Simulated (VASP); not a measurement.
Here is a VASP 6.6.1 calculation.

The input INCAR:

```
PREC = Accurate
ENCUT = 400
EDIFF = 1E-6
ISMEAR = 0
SIGMA = 0.03
LREAL = False
LASPH = True
NELM = 120
ALGO = Normal
ISIF = 2
LWAVE = False
LCHARG = False
LDIPOL = True
IDIPOL = 3
DIPOL = 0.5 0.5 0.286
GGA = PE
IVDW = 13
NBANDS = 18
GGA_COMPAT = False
NELMDL = -8
```

File KPOINTS:

```
regular mesh
0
Gamma
  12 12 1
```

The input POSCAR:

```
PtSe2
1.0
    3.7036066511      0.0000000000      0.0000000000
   -1.8518033255      3.2074174455      0.0000000000
    0.0000000000      0.0000000000     29.0400000030
Se Pt
2 1
Direct
    0.3333333333      0.6666666667      0.2405565119
    0.6666666667      0.3333333333      0.3317575376
    0.0000000000      0.0000000000      0.2861570248
```

Potentials or basis: VASP PAW PBE potentials, release 64 (Se, Pt).

Command:

```console
$ cat potpaw_PBE.64/Se/POTCAR potpaw_PBE.64/Pt/POTCAR > POTCAR
$ mpirun -np 1 vasp_std > vasp.out
```

Problem. What does it give for the dispersion energy per atom?

Solution. -0.339 eV.

Problem. Predict the band gap on the k mesh.

Solution. 1.37 eV (least direct gap 1.67 eV).

Forces on the atoms (eV/Å):
```
Se   0.000  0.000  0.008
Se   0.000  0.000 -0.008
Pt   0.000  0.000  0.000
```

Caveat: spin-orbit coupling is left out, which moves the levels of the heavy elements.

Timing: the PBE+D4 single point behind this (3 atoms in its input) took 3.4 min of wall time on one MPI rank of Intel Xeon (Emerald Rapids). The host was shared with other jobs, which can slow a run.
